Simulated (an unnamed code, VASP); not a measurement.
## Two plane-wave programs on MoSe2

```
Se Mo
1.0
     3.28200    0.00000    0.00000
    -1.64100    2.84230    0.00000
     0.00000    0.00000   32.68329
Se Mo
2 1
Direct
  0.33333 0.66667 0.44874
  0.33333 0.66667 0.55124
  0.00000 0.00000 0.49999
```

Alike in both runs: task single point; functional PBE; dispersion D3(BJ); k mesh 9 × 9 × 1; occupations gaussian, width 0.02 eV; no spin polarisation.

```csv
,VASP,unnamed code
version,VASP 6.6.1,unnamed code
potentials or method,"VASP PAW PBE potentials, release 64 (Se, Mo_sv), cutoff 400 eV","scalar-relativistic, plane waves, PAW"
valence electrons in the cell,26,46
```

The unnamed code gave:

* gap on the k mesh at the Fermi level (eV): 1.56
* least direct gap on the mesh (eV): 1.56
* rms of the force components (eV/Å): 0.000

Q: Which values does VASP return?

A: gap on the k mesh at the Fermi level (eV): 1.56; least direct gap on the mesh (eV): 1.56; rms of the force components (eV/Å): 0.019.

VASP's potentials hold 26 valence electrons a cell and the unnamed code's 46, so a difference there can come from the potentials and not from the codes. The unnamed code's warnings: structure snapped to symmetry.

Time and hardware:

- unnamed code: 10 s of wall time on 2 threads of an Arm Neoverse N1, started by `dft run input.yaml --threads 2 --pin off --max-ram 6144MiB --backend cpu --events-out ev --progress --plain --runs-dir out`.

Each run was timed once on a shared host, so it is rough. A time includes anything else that the run computed. The unnamed code was a development build.
